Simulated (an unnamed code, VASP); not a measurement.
# SiO2: VASP beside the unnamed code

```
Si O
1.0
     2.68659   -0.00051   -0.03885
    -1.34267    2.32717    0.02798
    -1.16859   -0.82187    9.19206
Si O
2 4
Cartesian
  1.3837 0.7654 2.2710
  -1.2084 0.7394 6.9102
  0.0274 1.5446 1.3783
  0.0535 -0.0134 3.2030
  0.1479 -0.0398 7.8029
  0.1218 1.5182 5.9782
```

Alike in both runs: task single point; functional PBE; dispersion D3(BJ); k mesh 10 × 10 × 4; occupations gaussian, width 0.02 eV; no spin polarisation.

|  | VASP | unnamed code |
| --- | --- | --- |
| version | VASP 6.6.1 | unnamed code |
| potentials or method | VASP PAW PBE potentials, release 64 (Si, O) | scalar-relativistic, plane waves, PAW |
| plane-wave cutoff (eV) | 600 | 420 |
| valence electrons in the cell | 32 | 32 |

|  | VASP | unnamed code | unnamed code less VASP |
| --- | --- | --- | --- |
| gap on the k mesh at the Fermi level (eV) | 6.13 | 6.15 | +0.026 |
| least direct gap on the mesh (eV) | 6.39 | 6.40 | +0.017 |
| pressure (GPa) | 0.2 | 0.0 | -0.23 |
| traceless stress, the component that is largest in VASP (GPa) | -0.62 | 0.00 | +0.616 |
| rms of the force components (eV/Å) | 0.005 | 0.000 | -0.0044 |

Atom by atom the forces differ by 0.005 eV/Å (rms over components).

Time and hardware:

- unnamed code: 66 s of wall time on 1 thread of an Intel Xeon 6975P-C (Granite Rapids), started by `dft run input.yaml --threads 1 --pin off --max-ram 2560MiB --backend cpu --events-out ev --progress --plain --runs-dir out`.

Each run was timed once on a shared host, so it is rough. A run may also have computed things that aren't shown. The unnamed code was a development build.
